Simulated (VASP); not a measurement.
# Si5PdW (P4mm) in VASP: single point with PBE

Aim: the single point of Si5PdW with PBE.

Program: VASP 6.6.1. These are calculated values, not measurements. Logs are shortened: lines on timing, memory, paths and dates and some standing lists are left out, and cuts for length are marked.

### 1 The cell of the first run

It takes space group P4mm (No. 99, tetragonal). The conventional cell has a = 5.557 Å, b = 5.557 Å, c = 4.300 Å, α = 90.00°, β = 90.00°, γ = 90.00°. Si (site symmetry 4mm) has 2 Pd at 2.15 Å within 2.8 Å. Within 3.1 Å of Si (site symmetry m) lie 3 Si at 2.26 to 2.33 Å and 2 W at 2.68 to 2.74 Å and 2 Pd at 3.08 Å. Within 2.8 Å of Pd (site symmetry 4mm) lie 2 Si at 2.15 Å. Within 3.5 Å of W (site symmetry 4mm) lie 8 Si at 2.68 to 2.74 Å.

The cell was generated, and may not be a known phase.

### 2 Single point, PBE

INCAR

```
SYSTEM = Si5PdW
ALGO = Normal
EDIFF = 1E-6
ENCUT = 500
GGA = PE
GGA_COMPAT = .FALSE.
ISIF = 2
ISMEAR = 0
LASPH = .TRUE.
LCHARG = .FALSE.
LREAL = .FALSE.
LWAVE = .FALSE.
NBANDS = 31
NELM = 120
PREC = Accurate
SIGMA = 0.2
```

KPOINTS

```
k-points
0
G
  3 3 4
  0 0 0
```

POSCAR

```
Si5PdW
1.0
    5.5568687100      0.0000000000      0.0000000000
    0.0000000000      5.5568687100      0.0000000000
    0.0000000000      0.0000000000      4.2997274909
Si Pd W
5 1 1
Direct
    0.0000000000      0.0000000000      0.3646376061
    0.7965304024      0.5000000000      0.0254071485
    0.2034695976      0.5000000000      0.0254071485
    0.5000000000      0.7965304024      0.0254071485
    0.5000000000      0.2034695976      0.0254071485
    0.0000000000      0.0000000000      0.8648338215
    0.5000000000      0.5000000000      0.5157638784
```

Potentials or basis: VASP PAW PBE potentials, release 64 (Si, Pd, W_sv).

Run with:

```sh
$ cat potpaw_PBE.64/Si/POTCAR potpaw_PBE.64/Pd/POTCAR potpaw_PBE.64/W_sv/POTCAR > POTCAR
$ mpirun -np 1 vasp_std > vasp.out
```

OUTCAR:

```text
SYSTEM = Si5PdW
   EDIFF = 1E-6
   ENCUT = 500
   GGA = PE
   ISIF = 2
   ISMEAR = 0
   LASPH = .TRUE.
   LREAL = .FALSE.
   NELM = 120
   PREC = Accurate

 ion  position               nearest neighbor table
   1  0.000  0.000  0.365-   6 2.15   6 2.15
   2  0.797  0.500  0.025-   3 2.26   4 2.33   5 2.33   7 2.68   7 2.74   6 3.08   6 3.08
   3  0.203  0.500  0.025-   2 2.26   4 2.33   5 2.33   7 2.68   7 2.74   6 3.08   6 3.08
   4  0.500  0.797  0.025-   5 2.26   3 2.33   2 2.33   7 2.68   7 2.74   6 3.08   6 3.08
   5  0.500  0.203  0.025-   4 2.26   3 2.33   2 2.33   7 2.68   7 2.74   6 3.08   6 3.08
   6  0.000  0.000  0.865-   1 2.15   1 2.15   3 3.08   4 3.08   5 3.08   2 3.08   2 3.08   3 3.08
                             4 3.08   5 3.08
   7  0.500  0.500  0.516-   2 2.68   3 2.68   4 2.68   5 2.68   2 2.74   3 2.74   4 2.74   5 2.74

  LATTYP: Found a simple tetragonal cell.
 ALAT       =     5.5568687100
 C/A-ratio  =     0.7737680545

  Lattice vectors:

 A1 = (   5.5568687100,   0.0000000000,   0.0000000000)
 A2 = (   0.0000000000,   5.5568687100,   0.0000000000)
 A3 = (   0.0000000000,   0.0000000000,   4.2997274909)

Analysis of symmetry for initial positions (statically):
=====================================================================
 Subroutine PRICEL returns:
 Original cell was already a primitive cell.

 Routine SETGRP: Setting up the symmetry group for a
 simple tetragonal supercell.

 Subroutine GETGRP returns: Found  8 space group operations
 (whereof  8 operations were pure point group operations)
 out of a pool of 16 trial point group operations.

The static configuration has the point symmetry C_4v.

Analysis of symmetry for dynamics (positions and initial velocities):
=====================================================================
 Subroutine PRICEL returns:
 Original cell was already a primitive cell.

 Routine SETGRP: Setting up the symmetry group for a
 simple tetragonal supercell.

 Subroutine GETGRP returns: Found  8 space group operations
 (whereof  8 operations were pure point group operations)
 out of a pool of 16 trial point group operations.

The dynamic configuration has the point symmetry C_4v.

 Subroutine INISYM returns: Found  8 space group operations
 (whereof  8 operations are pure point group operations),
 and found     1 'primitive' translations

----------------------------------------------------------------------------------------

                                     Primitive cell

  volume of cell :     132.7704

  direct lattice vectors                    reciprocal lattice vectors
     5.556868710  0.000000000  0.000000000     0.179957464  0.000000000  0.000000000
     0.000000000  5.556868710  0.000000000     0.000000000  0.179957464  0.000000000
     0.000000000  0.000000000  4.299727491     0.000000000  0.000000000  0.232572879

  length of vectors
     5.556868710  5.556868710  4.299727491     0.179957464  0.179957464  0.232572879

  position of ions in fractional coordinates (direct lattice)
     0.000000000  0.000000000  0.364637606
     0.796530402  0.500000000  0.025407149
     0.203469598  0.500000000  0.025407149
     0.500000000  0.796530402  0.025407149
     0.500000000  0.203469598  0.025407149
     0.000000000  0.000000000  0.864833821
     0.500000000  0.500000000  0.515763878

  ion indices of the primitive-cell ions
   primitive index   ion index
                 1           1
                 2           2
                 3           3
                 4           4
                 5           5
                 6           6
                 7           7

----------------------------------------------------------------------------------------

 KPOINTS: k-points

Automatic generation of k-mesh.
 Grid dimensions read from file:
 generate k-points for:    3    3    4

 Generating k-lattice:

  Cartesian coordinates                     Fractional coordinates (reciprocal lattice)
     0.059985821  0.000000000  0.000000000     0.333333333  0.000000000  0.000000000
     0.000000000  0.059985821  0.000000000     0.000000000  0.333333333  0.000000000
     0.000000000  0.000000000  0.058143220     0.000000000  0.000000000  0.250000000

  Length of vectors
     0.059985821  0.059985821  0.058143220

  Shift w.r.t. Gamma in fractional coordinates (k-lattice)
     0.000000000  0.000000000  0.000000000

 Subroutine IBZKPT returns following result:
 ===========================================

 Found      9 irreducible k-points:

 Following reciprocal coordinates:
            Coordinates               Weight
  0.000000  0.000000  0.000000      1.000000
  0.333333  0.000000  0.000000      4.000000
  0.333333  0.333333  0.000000      4.000000
  0.000000  0.000000  0.250000      2.000000
  0.333333  0.000000  0.250000      8.000000
  0.333333  0.333333  0.250000      8.000000
  0.000000  0.000000  0.500000      1.000000
  0.333333  0.000000  0.500000      4.000000
  0.333333  0.333333  0.500000      4.000000
   k-points           NKPTS =      9   k-points in BZ     NKDIM =      9   number of bands    NBANDS=     31
   number of dos      NEDOS =    301   number of ions     NIONS =      7
   total plane-waves  NPLWV =  56448
   dimension x,y,z NGX =    42 NGY =   42 NGZ =   32
   dimension x,y,z NGXF=    84 NGYF=   84 NGZF=   64
   ions per type =               5   1   1
   NGX,Y,Z   is equivalent  to a cutoff of  12.57, 12.57, 12.37 a.u.
   NGXF,Y,Z  is equivalent  to a cutoff of  25.13, 25.13, 24.75 a.u.
 SYSTEM =  Si5PdW
   PREC   = accura    normal or accurate (medium, high low for compatibility)
   ISTART =      0    job   : 0-new  1-cont  2-samecut
   ICHARG =      2    charge: 1-file 2-atom 10-const
   ISPIN  =      1    spin polarized calculation?
   LNONCOLLINEAR =      F non collinear calculations
   LSORBIT =      F    spin-orbit coupling
   LASPH  =      T    aspherical Exc in radial PAW
   ENCUT  =  500.0 eV  36.75 Ry    6.06 a.u.  10.13 10.13  7.84*2*pi/ulx,y,z
   NELM   =    120;   NELMIN=  2; NELMDL= -5     # of ELM steps
   EDIFF  = 0.1E-05   stopping-criterion for ELM
   LREAL  =      F    real-space projection
   EDIFFG = 0.1E-04   stopping-criterion for IOM
   NSW    =      0    number of steps for IOM
   IBRION =     -1    ionic relax: 0-MD 1-quasi-New 2-CG
   NFREE  =      0    steps in history (QN), initial steepest desc. (CG)
   ISIF   =      2    stress and relaxation
   ISYM   =      2    0-nonsym 1-usesym 2-fastsym
   POTIM  = 0.5000    time-step for ionic-motion
   TEBEG  =    0.0;   TEEND  =   0.0 temperature during run
   PSTRESS=    0.0 pullay stress
   NELECT =      44.0000    total number of electrons
   NUPDOWN=      -1.0000    fix difference up-down
   EMIN   =  10.00;   EMAX   =-10.00  energy-range for DOS
   EFERMI =   0.00;   METHOD = LEGACY
   ISMEAR =     0;   SIGMA  =   0.20  broadening in eV -4-tet -1-fermi 0-gaus
   EFERMI_NEDOS =   21; number of points for ismear=-14 and -15
   IALGO  =     38    algorithm
   IMIX   =      4    mixing-type and parameters
     AMIX     =   0.40;   BMIX     =  1.00
     AMIX_MAG =   1.60;   BMIX_MAG =  1.00
  volume/ion in A,a.u.               =      18.97       128.00
  Fermi-wavevector in a.u.,A,eV,Ry     =   1.132901  2.140873 17.462599  1.283465
  Thomas-Fermi vector in A             =   2.269603
   LORBIT       =      0    0 simple, 1 ext, 2 COOP (PROOUT), +10 PAW based schemes
   GGA     = PE    functional components
   LHFCALC =     F    Hartree Fock is set to
   AEXX    =    0.0000 exact exchange contribution
   IVDW    =     0    specifies the selected vdW correction
   LEPSILON=     F    determine dielectric tensor
   LRPA    =     F    only Hartree local field effects (RPA)
 non-spin polarized calculation
 Gauss-broadening in eV      SIGMA  =   0.20
  energy-cutoff  :      500.00
  volume of cell :      132.77
 maximum number of plane-waves:      3400
 NGX is ok and might be reduce to    42

 number of electron      43.9999994 magnetization

 Free energy of the ion-electron system (eV)
  ---------------------------------------------------
  ext. energy  EPLUGINS =         0.00000000
  ---------------------------------------------------
  free energy    TOTEN  =       -40.75670869 eV

  energy without entropy =      -40.66179127  energy(sigma->0) =      -40.70924998

 E-fermi :   6.6594     XC(G=0): -10.3960

 val. band max:        6.6079199123   @ k =   0.3333   0.0000   0.5000
 cond. band min:       6.6693662760   @ k =   0.3333   0.3333   0.5000
 fundamental gap:      0.0614463637
 Fermi energy:         6.6593507842

 k-point     1 :       0.0000    0.0000    0.0000
  band No.  band energies     occupation
      1     -67.0806      2.00000
      2     -31.2688      2.00000
      3     -31.2522      2.00000
      4     -31.2522      2.00000
      5      -5.4295      2.00000
      6      -2.0955      2.00000
[... 23 lines left out ...]
     30      11.7181      0.00000
     31      12.6593      0.00000

 k-point     2 :       0.3333    0.0000    0.0000
  band No.  band energies     occupation
      1     -67.0806      2.00000
      2     -31.2688      2.00000
      3     -31.2522      2.00000
      4     -31.2522      2.00000
      5      -5.0594      2.00000
      6      -3.0239      2.00000
[... 23 lines left out ...]
     30      10.7526      0.00000
     31      12.0196      0.00000

 k-point     3 :       0.3333    0.3333    0.0000
  band No.  band energies     occupation
      1     -67.0806      2.00000
      2     -31.2688      2.00000
      3     -31.2522      2.00000
      4     -31.2522      2.00000
      5      -4.7007      2.00000
      6      -2.7729      2.00000
[... 193 lines left out ...]
     30      10.4368      0.00000
     31      11.1381      0.00000

 k-point     9 :       0.3333    0.3333    0.5000
  band No.  band energies     occupation
      1     -67.0805      2.00000
      2     -31.2796      2.00000
      3     -31.2513      2.00000
      4     -31.2513      2.00000
      5      -3.8765      2.00000
      6      -2.3659      2.00000
[... 23 lines left out ...]
     30      10.6045      0.00000
     31      11.7263      0.00000

------------------------ aborting loop because EDIFF is reached ----------------------------------------

  FORCE on cell =-STRESS in cart. coord.  units (eV):
  Direction    XX          YY          ZZ          XY          YZ          ZX
  --------------------------------------------------------------------------------------
  -------------------------------------------------------------------------------------
  Total        0.1906971      0.1906971      0.2293222      0.0000000      0.0000000     -0.0000000
  in kB        2.3011948      2.3011948      2.7672950      0.0000000      0.0000000     -0.0000000
  external PRESSURE =       2.4565615 kB  Pullay stress =       0.0000000 kB

 VOLUME and BASIS-vectors are now :
 -----------------------------------------------------------------------------
  energy-cutoff  :      500.00
  volume of cell :      132.77
      direct lattice vectors                 reciprocal lattice vectors
     5.556868710  0.000000000  0.000000000     0.179957464  0.000000000  0.000000000
     0.000000000  5.556868710  0.000000000     0.000000000  0.179957464  0.000000000
     0.000000000  0.000000000  4.299727491     0.000000000  0.000000000  0.232572879

 POSITION                                       TOTAL-FORCE (eV/Angst)
 -----------------------------------------------------------------------------------
      0.00000      0.00000      1.56784         0.000000      0.000000      0.030620
      4.42621      2.77843      0.10924        -0.036673      0.000000      0.000623
      1.13065      2.77843      0.10924         0.036673      0.000000      0.000623
      2.77843      4.42621      0.10924         0.000000     -0.036673      0.000623
      2.77843      1.13065      0.10924        -0.000000      0.036673      0.000623
      0.00000      0.00000      3.71855         0.000000      0.000000     -0.031828
      2.77843      2.77843      2.21764         0.000000     -0.000000     -0.001282
 -----------------------------------------------------------------------------------
    total drift:                               -0.000000     -0.000000      0.000787

  FREE ENERGIE OF THE ION-ELECTRON SYSTEM (eV)
  ---------------------------------------------------
  free  energy   TOTEN  =       -40.7567086925 eV

  energy  without entropy=      -40.6617912723  energy(sigma->0) =      -40.70924998
```

Wall time 38 s (1 thread of Intel Xeon 8481C, shared host); peak memory 0.24 GiB.

What came out:

```
Free energy            : -40.7567 eV
Pressure               : 0.2 GPa
Largest force          : 0.037 eV/Å
Band gap on the k mesh : zero (bands 22 and 23 overlap by 0.33 eV)
```

Forces in eV/Å, atoms in the order of the input:
```
Si   0.000  0.000  0.031
Si  -0.037  0.000  0.001
Si   0.037  0.000  0.001
Si   0.000 -0.037  0.001
Si   0.000  0.037  0.001
Pd   0.000  0.000 -0.032
W    0.000  0.000 -0.001
```

Caveat: the k points lie up to 0.38 Å⁻¹ apart; spin-orbit coupling is left out, which moves the levels of the heavy elements.

The gap in the log of VASP goes by the Fermi energy; the results here count the filled bands.